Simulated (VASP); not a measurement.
Set up this calculation in VASP 6.6.1, as the native input.

```yaml
Task: single point
Functional: PBEsol
Potentials_or_basis: VASP PAW PBE potentials, release 64 (Te, Mo_sv)
Cutoff: 520 eV
k_mesh: 9 × 9 × 2
Occupations: fermi-dirac, width 0.05 eV
Spin: no spin polarisation
Dipole_correction: no
Further_INCAR_settings: ALGO = Normal; EDIFF = 1e-07; NBANDS = 35
```

The structure of Te2Mo lies in POSCAR:

```
Te2Mo
1.0
    3.5872018318      0.0000000000      0.0000000000
   -1.7936009159      3.1066079149      0.0000000000
    0.0000000000      0.0000000000     14.2476617354
Te Mo
4 2
Direct
    0.6666666667      0.3333333333      0.3790000000
    0.3333333333      0.6666666667      0.8790000000
    0.6666666667      0.3333333333      0.1210000000
    0.3333333333      0.6666666667      0.6210000000
    0.6666666667      0.3333333333      0.7500000000
    0.3333333333      0.6666666667      0.2500000000
```

These files were run (other wordings do the same):

INCAR

```
PREC = Accurate ; ENCUT = 520
EDIFF = 1E-7 ; ISMEAR = -1
SIGMA = 0.05 ; LREAL = False
LASPH = True ; NELM = 100
ALGO = Normal ; ISIF = 2
LWAVE = False ; LCHARG = False
GGA = PS ; NBANDS = 35
```

KPOINTS

```
regular mesh
0
Gamma
  9 9 2
```

Potentials or basis: VASP PAW PBE potentials, release 64 (Te, Mo_sv).

Command:

```bash
$ cat potpaw_PBE.64/Te/POTCAR potpaw_PBE.64/Mo_sv/POTCAR > POTCAR
$ mpirun -np 1 vasp_std > vasp.out
```

Results of the run:

- Pressure: -6.1 GPa
- Largest force: 0.796 eV/Å
- Band gap on the k mesh: 0.78 eV (least direct gap 0.96 eV)

Caveat: the cell stands under tension; the PAW data sets were made with another functional, which shifts forces and pressure a little; spin-orbit coupling is left out, which moves the levels of the heavy elements; this functional lacks dispersion, which binds layers or chains, so the pressure and a relaxed spacing across them are unreliable.

Run time: 75 s on 1 thread of Intel(R) Xeon(R) 6975P-C (Granite Rapids), on a shared host, peak memory 0.34 GiB.
